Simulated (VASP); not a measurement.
## TaSb: single point with PBE+U

TaSb:

```
CELL_PARAMETERS angstrom
3.61957 0.00000 0.00000
0.00000 3.61957 0.00000
0.00000 0.00000 7.23914
ATOMIC_POSITIONS crystal
Ta 0.00000 0.00000 0.00000
Ta 0.00000 0.00000 0.50000
Sb 0.50000 0.50000 0.25000
Sb 0.50000 0.50000 0.75000
```

```json
{
  "Program": "VASP 6.6.1",
  "Task": "single point",
  "Functional": "PBE",
  "Potentials or basis": "VASP PAW PBE potentials, release 64 (Ta_pv, Sb)",
  "Cutoff": "500 eV",
  "k mesh": "2 × 2 × 1",
  "Occupations": "methfessel-paxton, width 0.15 eV",
  "Spin": "collinear spin",
  "Starting moments": "[0.25, -0.25, 0.0, 0.0] μB",
  "Fixed moment": "0 μB",
  "Hubbard terms": "Ta d U = 4.0 eV"
}
```

- Pressure: -15.8 GPa
- Net moment: 0.00 μB per cell
- Valence electrons inside the program's atomic spheres: Ta 8.44; Sb 2.41

Eigenvalues of the final occupation matrices:
| site | spin | trace | eigenvalues |
| --- | --- | --- | --- |
| site 1 d | 1 | 1.07 | 0.21 0.21 0.21 0.22 0.22 |
| site 1 d | 2 | 1.07 | 0.21 0.21 0.21 0.22 0.22 |
| site 2 d | 1 | 1.07 | 0.21 0.21 0.21 0.22 0.22 |
| site 2 d | 2 | 1.07 | 0.21 0.21 0.21 0.22 0.22 |

Run time: 57 s on 1 thread of Intel Xeon 8481C, on a shared host, peak memory 0.22 GiB.

Caveat: the k points lie up to 0.87 Å⁻¹ apart, too coarse for converged energies, forces and pressures; spin-orbit coupling is left out, which moves the levels of the heavy elements; the total moment is fixed, so each spin has its own Fermi level; the U is typed as a test and isn't derived for this compound.
